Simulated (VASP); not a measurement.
# TaC in VASP: single point with LDA

Aim: the single point of TaC with LDA.

Everything below comes from runs of VASP 6.6.1. Logs are shortened: lines on timing, memory, paths and dates and some standing lists are left out, and cuts for length are marked.

## 1. The cell of the first run

The cell holds a slab with vacuum, 8 atoms: a = 3.121 Å, b = 3.121 Å, c = 25.694 Å, α = 90.00°, β = 90.00°, γ = 90.00°.

## 2. Single point, LDA

Contents of INCAR:

```
SYSTEM = TaC
ALGO = Normal
DIPOL = 0.5 0.5 0.360
EDIFF = 1E-6
ENCUT = 520
GGA_COMPAT = .False.
IDIPOL = 3
ISIF = 2
ISMEAR = 1
LASPH = .True.
LCHARG = .False.
LDIPOL = .True.
LREAL = .False.
LWAVE = .False.
NBANDS = 40
NELM = 120
NELMDL = -8
PREC = Accurate
SIGMA = 0.1
```

Contents of KPOINTS:

```
k-points
0
Gamma
  12 12 1
  0 0 0
```

Contents of POSCAR:

```
TaC
1.0
    3.1210659782      0.0000000000      0.0000000000
    0.0000000000      3.1210659782      0.0000000000
    0.0000000000      0.0000000000     25.6938023194
Ta C
4 4
Direct
    0.0000000000      0.0000000000      0.2335193494
    0.5000000000      0.5000000000      0.3172969480
    0.0000000000      0.0000000000      0.4029876418
    0.5000000000      0.5000000000      0.4906131775
    0.5000000000      0.5000000000      0.2335193494
    0.0000000000      0.0000000000      0.3152865749
    0.5000000000      0.5000000000      0.4039690437
    0.0000000000      0.0000000000      0.4859175063
```

Potentials or basis: VASP PAW LDA potentials, release 64 (Ta_pv, C).

Run with:

```sh
$ cat potpaw_LDA.64/Ta_pv/POTCAR potpaw_LDA.64/C/POTCAR > POTCAR
$ mpirun -np 1 vasp_std > vasp.out
```

OUTCAR:

```text
SYSTEM = TaC
   EDIFF = 1E-6
   ENCUT = 520
   ISIF = 2
   ISMEAR = 1
   LASPH = .True.
   LREAL = .False.
   NELM = 120
   NELMDL = -8
   PREC = Accurate

 ion  position               nearest neighbor table
   1  0.000  0.000  0.234-   6 2.10   5 2.21   5 2.21   5 2.21   5 2.21   2 3.08   2 3.08   2 3.08
                             2 3.08
   2  0.500  0.500  0.317-   5 2.15   6 2.21   6 2.21   6 2.21   6 2.21   7 2.23   1 3.08   1 3.08
                             1 3.08   1 3.08   3 3.12   3 3.12   3 3.12   3 3.12
   3  0.000  0.000  0.403-   8 2.13   7 2.21   7 2.21   7 2.21   7 2.21   6 2.25   2 3.12   2 3.12
                             2 3.12   2 3.12   4 3.15   4 3.15   4 3.15   4 3.15
   4  0.500  0.500  0.491-   8 2.21   8 2.21   8 2.21   8 2.21   7 2.23   3 3.15   3 3.15   3 3.15
                             3 3.15
   5  0.500  0.500  0.234-   2 2.15   1 2.21   1 2.21   1 2.21   1 2.21
   6  0.000  0.000  0.315-   1 2.10   2 2.21   2 2.21   2 2.21   2 2.21   3 2.25
   7  0.500  0.500  0.404-   3 2.21   3 2.21   3 2.21   3 2.21   4 2.23   2 2.23
   8  0.000  0.000  0.486-   3 2.13   4 2.21   4 2.21   4 2.21   4 2.21

  LATTYP: Found a simple tetragonal cell.
 ALAT       =     3.1210659782
 C/A-ratio  =     8.2323803786

  Lattice vectors:

 A1 = (   3.1210659782,   0.0000000000,   0.0000000000)
 A2 = (   0.0000000000,   3.1210659782,   0.0000000000)
 A3 = (   0.0000000000,   0.0000000000,  25.6938023194)

Analysis of symmetry for initial positions (statically):
=====================================================================
 Subroutine PRICEL returns:
 Original cell was already a primitive cell.

 Routine SETGRP: Setting up the symmetry group for a
 simple tetragonal supercell.

 Subroutine GETGRP returns: Found  8 space group operations
 (whereof  8 operations were pure point group operations)
 out of a pool of 16 trial point group operations.

The static configuration has the point symmetry C_4v.

Analysis of symmetry for dynamics (positions and initial velocities):
=====================================================================
 Subroutine PRICEL returns:
 Original cell was already a primitive cell.

 Routine SETGRP: Setting up the symmetry group for a
 simple tetragonal supercell.

 Subroutine GETGRP returns: Found  8 space group operations
 (whereof  8 operations were pure point group operations)
 out of a pool of 16 trial point group operations.

The dynamic configuration has the point symmetry C_4v.

 Subroutine INISYM returns: Found  8 space group operations
 (whereof  8 operations are pure point group operations),
 and found     1 'primitive' translations

----------------------------------------------------------------------------------------

                                     Primitive cell

  volume of cell :     250.2847

  direct lattice vectors                    reciprocal lattice vectors
     3.121065978  0.000000000  0.000000000     0.320403352  0.000000000  0.000000000
     0.000000000  3.121065978  0.000000000     0.000000000  0.320403352  0.000000000
     0.000000000  0.000000000 25.693802319     0.000000000  0.000000000  0.038919892

  length of vectors
     3.121065978  3.121065978 25.693802319     0.320403352  0.320403352  0.038919892

  position of ions in fractional coordinates (direct lattice)
     0.000000000  0.000000000  0.233519349
     0.500000000  0.500000000  0.317296948
     0.000000000  0.000000000  0.402987642
     0.500000000  0.500000000  0.490613178
     0.500000000  0.500000000  0.233519349
     0.000000000  0.000000000  0.315286575
     0.500000000  0.500000000  0.403969044
     0.000000000  0.000000000  0.485917506

  ion indices of the primitive-cell ions
   primitive index   ion index
                 1           1
                 2           2
                 3           3
                 4           4
                 5           5
                 6           6
                 7           7
                 8           8

----------------------------------------------------------------------------------------

 KPOINTS: k-points

Automatic generation of k-mesh.
 Grid dimensions read from file:
 generate k-points for:   12   12    1

 Generating k-lattice:

  Cartesian coordinates                     Fractional coordinates (reciprocal lattice)
     0.026700279  0.000000000  0.000000000     0.083333333  0.000000000  0.000000000
     0.000000000  0.026700279  0.000000000     0.000000000  0.083333333  0.000000000
     0.000000000  0.000000000  0.038919892     0.000000000  0.000000000  1.000000000

  Length of vectors
     0.026700279  0.026700279  0.038919892

  Shift w.r.t. Gamma in fractional coordinates (k-lattice)
     0.000000000  0.000000000  0.000000000

 Subroutine IBZKPT returns following result:
 ===========================================

 Found     28 irreducible k-points:

 Following reciprocal coordinates:
            Coordinates               Weight
  0.000000  0.000000  0.000000      1.000000
  0.083333  0.000000  0.000000      4.000000
  0.166667  0.000000  0.000000      4.000000
  0.250000  0.000000  0.000000      4.000000
  0.333333  0.000000  0.000000      4.000000
  0.416667  0.000000  0.000000      4.000000
[... 16 lines left out ...]
  0.333333  0.333333  0.000000      4.000000
  0.416667  0.333333  0.000000      8.000000
 [... further k-points ...]
   k-points           NKPTS =     28   k-points in BZ     NKDIM =     28   number of bands    NBANDS=     40
   number of dos      NEDOS =    301   number of ions     NIONS =      8
   total plane-waves  NPLWV = 110592
   dimension x,y,z NGX =    24 NGY =   24 NGZ =  192
   dimension x,y,z NGXF=    48 NGYF=   48 NGZF=  384
   ions per type =               4   4
   NGX,Y,Z   is equivalent  to a cutoff of  12.78, 12.78, 12.42 a.u.
   NGXF,Y,Z  is equivalent  to a cutoff of  25.57, 25.57, 24.85 a.u.
 SYSTEM =  TaC
   PREC   = accura    normal or accurate (medium, high low for compatibility)
   ISTART =      0    job   : 0-new  1-cont  2-samecut
   ICHARG =      2    charge: 1-file 2-atom 10-const
   ISPIN  =      1    spin polarized calculation?
   LNONCOLLINEAR =      F non collinear calculations
   LSORBIT =      F    spin-orbit coupling
   LASPH  =      T    aspherical Exc in radial PAW
   ENCUT  =  520.0 eV  38.22 Ry    6.18 a.u.   5.80  5.80 47.77*2*pi/ulx,y,z
   NELM   =    120;   NELMIN=  2; NELMDL= -8     # of ELM steps
   EDIFF  = 0.1E-05   stopping-criterion for ELM
   LREAL  =      F    real-space projection
   EDIFFG = 0.1E-04   stopping-criterion for IOM
   NSW    =      0    number of steps for IOM
   IBRION =     -1    ionic relax: 0-MD 1-quasi-New 2-CG
   NFREE  =      0    steps in history (QN), initial steepest desc. (CG)
   ISIF   =      2    stress and relaxation
   ISYM   =      2    0-nonsym 1-usesym 2-fastsym
   POTIM  = 0.5000    time-step for ionic-motion
   TEBEG  =    0.0;   TEEND  =   0.0 temperature during run
   PSTRESS=    0.0 pullay stress
   NELECT =      60.0000    total number of electrons
   NUPDOWN=      -1.0000    fix difference up-down
   EMIN   =  10.00;   EMAX   =-10.00  energy-range for DOS
   EFERMI =   0.00;   METHOD = LEGACY
   ISMEAR =     1;   SIGMA  =   0.10  broadening in eV -4-tet -1-fermi 0-gaus
   EFERMI_NEDOS =   21; number of points for ismear=-14 and -15
   IALGO  =     38    algorithm
   IMIX   =      4    mixing-type and parameters
     AMIX     =   0.40;   BMIX     =  1.00
     AMIX_MAG =   1.60;   BMIX_MAG =  1.00
  volume/ion in A,a.u.               =      31.29       211.13
  Fermi-wavevector in a.u.,A,eV,Ry     =   1.016983  1.921820 14.071894  1.034255
  Thomas-Fermi vector in A             =   2.150358
   LORBIT       =      0    0 simple, 1 ext, 2 COOP (PROOUT), +10 PAW based schemes
   GGA     = CA    functional components
   LHFCALC =     F    Hartree Fock is set to
   AEXX    =    0.0000 exact exchange contribution
   IVDW    =     0    specifies the selected vdW correction
   LEPSILON=     F    determine dielectric tensor
   LRPA    =     F    only Hartree local field effects (RPA)
 non-spin polarized calculation
 Methfessel and Paxton  Order N= 1 SIGMA  =   0.10
  energy-cutoff  :      520.00
  volume of cell :      250.28
 maximum number of plane-waves:      6784
 NGX is ok and might be reduce to    24
   NGX = 11   NGY = 11   NGZ = 95

 dipolmoment           0.000000      0.000000     -0.000859 electrons x Angstroem

 number of electron      60.0000002 magnetization

 dipolmoment           0.000000      0.000000      0.004731 electrons x Angstroem

 Free energy of the ion-electron system (eV)
  ---------------------------------------------------
  ext. energy  EPLUGINS =         0.00000000
  ---------------------------------------------------
  free energy    TOTEN  =       -94.06037057 eV

  energy without entropy =      -94.05505937  energy(sigma->0) =      -94.05860017

 E-fermi :   0.5060     XC(G=0):  -5.5084

 val. band max:        0.4810310045   @ k =   0.1667   0.0833   0.0000
 cond. band min:       0.5214845791   @ k =   0.2500   0.2500   0.0000
 fundamental gap:      0.0404535746
 Fermi energy:         0.5060089848

 k-point     1 :       0.0000    0.0000    0.0000
  band No.  band energies     occupation
      1     -34.9369      2.00000
      2     -34.8130      2.00000
      3     -34.5733      2.00000
      4     -34.4831      2.00000
      5     -34.4831      2.00000
      6     -34.3883      2.00000
[... 32 lines left out ...]
     39       2.5461      0.00000
     40       2.5461      0.00000

 k-point     2 :       0.0833    0.0000    0.0000
  band No.  band energies     occupation
      1     -34.9273      2.00000
      2     -34.8172      2.00000
      3     -34.5996      2.00000
      4     -34.5015      2.00000
      5     -34.4756      2.00000
      6     -34.3934      2.00000
[... 935 lines left out ...]
     39       4.5592      0.00000
     40       4.5781      0.00000

 k-point    24 :       0.4167    0.3333    0.0000
  band No.  band energies     occupation
      1     -34.8664      2.00000
      2     -34.8636      2.00000
      3     -34.7905      2.00000
      4     -34.7458      2.00000
      5     -34.6729      2.00000
      6     -34.6411      2.00000
[... 32 lines left out ...]
     39       4.4906      0.00000
     40       4.5984      0.00000

 [... further k-points ...]

------------------------ aborting loop because EDIFF is reached ----------------------------------------

 vacuum level on the upper side and lower side of the slab       (xc-potential included)        -0.132        -0.221

  FORCE on cell =-STRESS in cart. coord.  units (eV):
  Direction    XX          YY          ZZ          XY          YZ          ZX
  --------------------------------------------------------------------------------------
  -------------------------------------------------------------------------------------
  Total       -4.6834890     -4.6834890     -2.3116388      0.0000000      0.0000000      0.0000000
  in kB      -29.9809790    -29.9809790    -14.7977703      0.0000000      0.0000000      0.0000000
  external PRESSURE =     -24.9199095 kB  Pullay stress =       0.0000000 kB

 VOLUME and BASIS-vectors are now :
 -----------------------------------------------------------------------------
  energy-cutoff  :      520.00
  volume of cell :      250.28
      direct lattice vectors                 reciprocal lattice vectors
     3.121065978  0.000000000  0.000000000     0.320403352  0.000000000  0.000000000
     0.000000000  3.121065978  0.000000000     0.000000000  0.320403352  0.000000000
     0.000000000  0.000000000 25.693802319     0.000000000  0.000000000  0.038919892

 POSITION                                       TOTAL-FORCE (eV/Angst)
 -----------------------------------------------------------------------------------
      0.00000      0.00000      6.00000         0.000000     -0.000000      1.428656
      1.56053      1.56053      8.15257         0.000000     -0.000000      0.630841
      0.00000      0.00000     10.35428        -0.000000     -0.000000     -0.630443
      1.56053      1.56053     12.60572         0.000000     -0.000000     -3.150520
      1.56053      1.56053      6.00000         0.000000     -0.000000     -1.580761
      0.00000      0.00000      8.10091         0.000000     -0.000000     -0.210036
      1.56053      1.56053     10.37950         0.000000      0.000000      1.145021
      0.00000      0.00000     12.48507         0.000000     -0.000000      2.367242
 -----------------------------------------------------------------------------------
    total drift:                                0.000000     -0.000000      0.000251

  FREE ENERGIE OF THE ION-ELECTRON SYSTEM (eV)
  ---------------------------------------------------
  free  energy   TOTEN  =       -94.0603705736 eV

  energy  without entropy=      -94.0550593666  energy(sigma->0) =      -94.05860017

 vacuum level on the upper side and lower side of the slab         4.182         4.091
```

It took 16 min on 1 thread of Intel Xeon 8259CL, shared host; peak memory 0.37 GiB.

Results:

```yaml
Free_energy: -94.0604 eV
Largest_force: 3.151 eV/Å
Band_gap_on_the_k_mesh: zero (bands 30 and 31 overlap by 2.24 eV)
```

Forces in eV/Å, atoms in the order of the input:
```
Ta   0.000  0.000  1.429
Ta   0.000  0.000  0.631
Ta   0.000  0.000 -0.630
Ta   0.000  0.000 -3.151
C    0.000  0.000 -1.581
C    0.000  0.000 -0.210
C    0.000  0.000  1.145
C    0.000  0.000  2.367
```

Caveat: spin-orbit coupling is left out, which moves the levels of the heavy elements.

The gap in the log of VASP goes by the Fermi energy; the results here count the filled bands.